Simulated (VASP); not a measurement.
Set up this calculation in VASP 6.6.1, as the native input.

| Quantity | Value |
| --- | --- |
| Task | single point |
| Functional | PBE |
| Dispersion | D3(BJ) |
| Potentials or basis | VASP PAW PBE potentials, release 64 (Cl) |
| Cutoff | 400 eV |
| k mesh | 3 × 3 × 1 |
| Occupations | gaussian, width 0.05 eV |
| Spin | no spin polarisation |
| Dipole correction | yes |
| Further INCAR settings | ALGO = Normal; EDIFF = 1e-06; NBANDS = 14; NELMDL = -8 |

The structure of Cl2 lies in POSCAR:

```
Cl
1.0
    5.6574267962      0.0000000000      0.0000000000
   -2.8287133981      4.8994753256      0.0000000000
    0.0000000000      0.0000000000     23.7740870450
Cl
2
Direct
    0.2183712198      0.8592442694      0.6471122002
    0.2182122696      1.3591388076      0.6471097384
```

The input as run:

INCAR

```
PREC = Accurate
ENCUT = 400
EDIFF = 1E-6
ISMEAR = 0
SIGMA = 0.05
LREAL = F
LASPH = T
NELM = 120
ALGO = Normal
ISIF = 2
LWAVE = F
LCHARG = F
LDIPOL = T
IDIPOL = 3
DIPOL = 0.5 0.5 0.647
GGA = PE
IVDW = 12
NBANDS = 14
GGA_COMPAT = F
NELMDL = -8
```

KPOINTS

```
regular mesh
0
Gamma
  3 3 1
```

Potentials or basis: VASP PAW PBE potentials, release 64 (Cl).

The run is started by

```bash
$ cat potpaw_PBE.64/Cl/POTCAR > POTCAR
$ mpirun -np 1 vasp_std > vasp.out
```

It gave:

The gap between the frontier levels is 0.04 eV and the dispersion energy per atom is -0.037 eV.

Caveat: the k points lie up to 0.43 Å⁻¹ apart.

It took 2.5 min on 1 thread of Intel Xeon 8259CL (shared host), peak memory 0.52 GiB.
